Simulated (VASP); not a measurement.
Re, 1 atom in the cell. Symmetry: Im-3m, No. 229, cubic system. Conventional cell: a = 3.086 Å, b = 3.086 Å, c = 3.086 Å, α = 90.00°, β = 90.00°, γ = 90.00°. Re (site symmetry m-3m) has 14 Re at 2.67 to 3.09 Å within 3.5 Å. This isn't the form of Re at room conditions, which is hcp.

| Property | Result |
| --- | --- |
| Program | VASP 6.6.1 |
| Task | relaxation of cell and atoms |
| Functional | LDA |
| Potentials or basis | VASP PAW LDA potentials, release 64 (Re) |
| Cutoff | 600 eV |
| k mesh | 18 × 18 × 18 |
| Occupations | gaussian, width 0.1 eV |
| Spin | no spin polarisation |
| Dipole correction | no |
| Further INCAR settings | ALGO = Normal; EDIFF = 1e-07; IBRION = 2; EDIFFG = -0.002; NSW = 100; ISIF = 3 |

Potentials or basis: VASP PAW LDA potentials, release 64 (Re).

The run is started by

```sh
$ cat potpaw_LDA.64/Re/POTCAR > POTCAR
$ mpirun -np 1 vasp_std > vasp.out
```

Hardware: 1 thread of Intel Xeon 8481C, on a shared host.

Problem. How long does it take, and how much memory?

Solution. It took 62 s on 1 thread of Intel Xeon 8481C (shared host), peak memory 0.16 GiB. Counts: scf iterations 42, k points 195, ion steps 7.
